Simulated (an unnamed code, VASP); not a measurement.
## Si8N in VASP and in the unnamed code

File INCAR:

```
ALGO     = Normal         # electronic algorithm
EDIFF    = 1E-6           # SCF threshold, eV
ENCUT    = 520            # plane-wave cutoff, eV
GGA      = CA             # functional
GGA_COMPAT= F            
ISIF     = 2              # what is computed and relaxed
ISMEAR   = 0              # smearing method
LASPH    = T              # aspherical terms in the spheres
LCHARG   = F              # write CHGCAR
LREAL    = F              # projectors in reciprocal space
LWAVE    = F              # write WAVECAR
NBANDS   = 28             # bands
NELM     = 120            # most SCF steps
PREC     = Accurate       # precision mode
SIGMA    = 0.15           # smearing width, eV
```

The input KPOINTS:

```
k-points
0
Gamma
  6 6 6
```

POSCAR

```
Si8N
1.0
    4.6579848274      2.6892887940      1.8598059153
   -4.6579848274      2.6892887940      1.8598059153
    0.0000000000     -5.3785775880      1.8598059153
Si N
8 1
Direct
    0.0230623328      0.7214165780      0.5253456073
    0.9769376672      0.2785834220      0.4746543927
    0.7155045384      0.7155045384      0.7155045384
    0.2785834220      0.4746543927      0.9769376672
    0.4746543927      0.9769376672      0.2785834220
    0.7214165780      0.5253456073      0.0230623328
    0.2844954616      0.2844954616      0.2844954616
    0.5253456073      0.0230623328      0.7214165780
    0.7214165780     -0.0746543927     -0.5769376672
```

Input for the unnamed code:

```yaml
crystal:
  lattice:
    - [4.6579848274, 2.689288794, 1.8598059153]
    - [-4.6579848274, 2.689288794, 1.8598059153]
    - [0.0, -5.378577588, 1.8598059153]
  atoms:
    - { symbol: Si, position: [0.0230623328, 0.721416578, 0.5253456073] }
    - { symbol: Si, position: [0.9769376672, 0.278583422, 0.4746543927] }
    - { symbol: Si, position: [0.7155045384, 0.7155045384, 0.7155045384] }
    - { symbol: Si, position: [0.278583422, 0.4746543927, 0.9769376672] }
    - { symbol: Si, position: [0.4746543927, 0.9769376672, 0.278583422] }
    - { symbol: Si, position: [0.721416578, 0.5253456073, 0.0230623328] }
    - { symbol: Si, position: [0.2844954616, 0.2844954616, 0.2844954616] }
    - { symbol: Si, position: [0.5253456073, 0.0230623328, 0.721416578] }
    - { symbol: "N", position: [0.721416578, -0.0746543927, -0.5769376672] }
basis:
  ecutwfc: 420
kpoints:
  mp_grid: { grid: [6, 6, 6] }
hamiltonian:
  xc: lda
  pseudopotentials: { kind: paw, paw: { folder: soft_1 } }
scf:
  occupations: { method: gaussian, width: 0.15 }
output:
  forces: true
  stress: true
  eigenvalues: true
  write_density: true
  write_potential: true
  elf: true
  volumetric_format: npy
```

Alike in both runs: task single point; functional LDA; k mesh 6 × 6 × 6; occupations gaussian, width 0.15 eV; no spin polarisation.

|  | VASP | unnamed code |
| --- | --- | --- |
| version | VASP 6.6.1 | unnamed code |
| potentials or method | VASP PAW LDA potentials, release 64 (Si, N) | scalar-relativistic, plane waves, PAW |
| plane-wave cutoff (eV) | 520 | 420 |
| valence electrons in the cell | 37 | 37 |

The unnamed code gave:

```
gap on the k mesh at the Fermi level (eV)                     : none
pressure (GPa)                                                : 8.5
traceless stress, the component that is largest in VASP (GPa) : 6.16
rms of the force components (eV/Å)                            : 2.167
```

Question: Which values does VASP return?

Answer: gap on the k mesh at the Fermi level (eV): none; pressure (GPa): 8.5; traceless stress, the component that is largest in VASP (GPa): 6.18; rms of the force components (eV/Å): 2.175.

The unnamed code warns that its potentials were made for another functional, while VASP's fit it. LDA's correlation is that of Perdew and Zunger in VASP and of Perdew and Wang (1992) in the unnamed code. Atom by atom the forces differ by 0.014 eV/Å (rms over components). A gap of «none» marks a metal or a gap that the smearing closes.

How long it took:

|  | VASP | unnamed code |
| --- | --- | --- |
| wall time | not given | 13 s |
| run on | 1 core | 4 threads |
| processor | virtual AMD Turin | Arm Neoverse V2 |
| launch command | `mpirun -np 1 vasp_std > vasp.out` | `dft run input.yaml --threads 4 --pin off --max-ram 8192MiB --backend cpu --events-out ev --progress --plain --runs-dir out` |

Each run was timed once on a shared host, so it is rough. A run may also have computed things that aren't shown. The unnamed code was a development build. These times show the scale of the cost.
